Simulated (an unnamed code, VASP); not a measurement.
# TiBMoC2: VASP beside the unnamed code

File INCAR:

```
ALGO = Normal
EDIFF = 1E-6
EDIFFG = -0.04
ENCUT = 600
GGA = PE
IBRION = 2
ISIF = 3
ISMEAR = 0
LASPH = True
LCHARG = False
LREAL = False
LWAVE = False
NELM = 60
NSW = 90
PREC = Accurate
SIGMA = 0.1
```

File KPOINTS:

```
k-points
0
Gamma
  6 6 6
```

The input POSCAR:

```
TiBMoC2
1.0
   -1.8874083100      1.8874083100      4.6502727700
    1.8874083100     -1.8874083100      4.6502727700
    1.8874083100      1.8874083100     -4.6502727700
Ti B Mo C
1 1 1 2
Direct
    0.0000000000      0.0000000000      0.0000000000
    0.7500000000      0.2500000000      0.5000000000
    0.2500000000      0.7500000000      0.5000000000
    0.6220780000      0.6220780000      0.0000000000
    0.3779220000      0.3779220000      0.0000000000
```

Input for the unnamed code:

```yaml
crystal:
  lattice:
    - [-1.88740831, 1.88740831, 4.65027277]
    - [1.88740831, -1.88740831, 4.65027277]
    - [1.88740831, 1.88740831, -4.65027277]
  atoms:
    - { symbol: Ti, position: [0.0, 0.0, 0.0] }
    - { symbol: B, position: [0.75, 0.25, 0.5] }
    - { symbol: Mo, position: [0.25, 0.75, 0.5] }
    - { symbol: C, position: [0.622078, 0.622078, 0.0] }
    - { symbol: C, position: [0.377922, 0.377922, 0.0] }
basis:
  ecutwfc: 420
kpoints:
  mp_grid: { grid: [6, 6, 6] }
hamiltonian:
  xc: pbe
scf:
  occupations: { method: gaussian, width: 0.1 }
  lower_state_search: "off"
output:
  forces: true
  stress: true
  eigenvalues: true
relax:
  adjacent_minimum: "off"
  f_tol: 0.04
  max_steps: 70
  cell: { stress_tol: 0.4 }
```

Change from the starting cell: species swapped into the YCuSi2Ni type (I-4m2, No. 119).

Alike in both runs: task relaxation of cell and atoms; functional PBE; k mesh 6 × 6 × 6; occupations gaussian, width 0.1 eV; no spin polarisation.

|  | VASP | unnamed code |
| --- | --- | --- |
| version | VASP 6.6.1 | unnamed code |
| potentials or method | VASP PAW PBE potentials, release 64 (Ti_sv, B, Mo_sv, C), cutoff 600 eV | scalar-relativistic, plane waves, PAW |
| valence electrons in the cell | 37 | 37 |

|  | VASP | unnamed code | unnamed code less VASP |
| --- | --- | --- | --- |
| gap on the k mesh at the Fermi level, each at its own relaxed structure (eV) | none | none | - |
| relaxed volume (Å³/atom) | 9.31 | 9.31 | +0.009 |
| relaxed cell length with the largest relative difference (Å) | 5.316 | 5.323 | +0.0072 |

A gap of «none» marks a metal or a gap that the smearing closes.

The k mesh is coarse, so the values compare programs but aren't converged. Noted on VASP's run: the volume moved by over 15 %.

Time and hardware:

- unnamed code: 48 s of wall time on 1 thread of an Arm Neoverse V2, started by `dft run input.yaml --threads 1 --pin off --max-ram 2560MiB --backend cpu --events-out ev --progress --plain --runs-dir out`.

Each run was timed once on a shared host, so it is rough. The unnamed code's time covers its whole relaxation, of 10 steps. The unnamed code was a development build. These times show the scale of the cost.
